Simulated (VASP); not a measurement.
A run of VASP 6.6.1 is set up as follows.

The input POSCAR:

```
Lu
1.0
   -1.9541071088      1.9541071088      1.9541071088
    1.9541071088     -1.9541071088      1.9541071088
    1.9541071088      1.9541071088     -1.9541071088
Lu
1
Direct
    0.0000000000      0.0000000000      0.0000000000
```

File INCAR.step1:

```
  PREC = Accurate
  ENCUT = 520
  EDIFF = 1E-5
  ISMEAR = -1
  SIGMA = 0.15
  LREAL = False
  LASPH = True
  NELM = 100
  ALGO = Normal
  ISIF = 2
  LWAVE = True
  LCHARG = False
  NBANDS = 18
  GGA = PE
  KPAR = 2
```

File INCAR.step2:

```
  PREC = Accurate
  ENCUT = 520
  EDIFF = 1E-7
  ISMEAR = -1
  SIGMA = 0.15
  LREAL = False
  LASPH = True
  NELM = 100
  ALGO = Normal
  ISIF = 2
  LWAVE = False
  LCHARG = False
  METAGGA = R2SCAN
  LHFCALC = True
  AEXX = 0.25
  LMIXTAU = True
  PRECFOCK = Normal
  NBANDS = 18
  ISTART = 1
  KPAR = 2
```

File KPOINTS:

```
regular mesh
0
Gamma
  7 7 7
```

Potentials or basis: VASP PAW PBE potentials, release 64 (Lu).

Command:

```bash
$ cat potpaw_PBE.64/Lu/POTCAR > POTCAR
$ cp INCAR.step1 INCAR
$ mpirun -np 2 vasp_std > vasp.out
$ cp INCAR.step2 INCAR
$ mpirun -np 2 vasp_std > vasp.out
```

Question: Estimate the pressure.

Answer: 2.8 GPa.

Question: Predict the band gap on the k mesh.

Answer: Zero (an odd number of electrons rules out a gap without spin polarisation).

Caveat: the PAW data sets were made with another functional, which shifts forces and pressure a little; spin-orbit coupling is left out, which moves the levels of the heavy elements.

Timing: the r2SCAN0 single point behind this took 95 min on 2 MPI ranks of Intel Xeon Platinum 8375C (Ice Lake). The host was shared with other jobs.
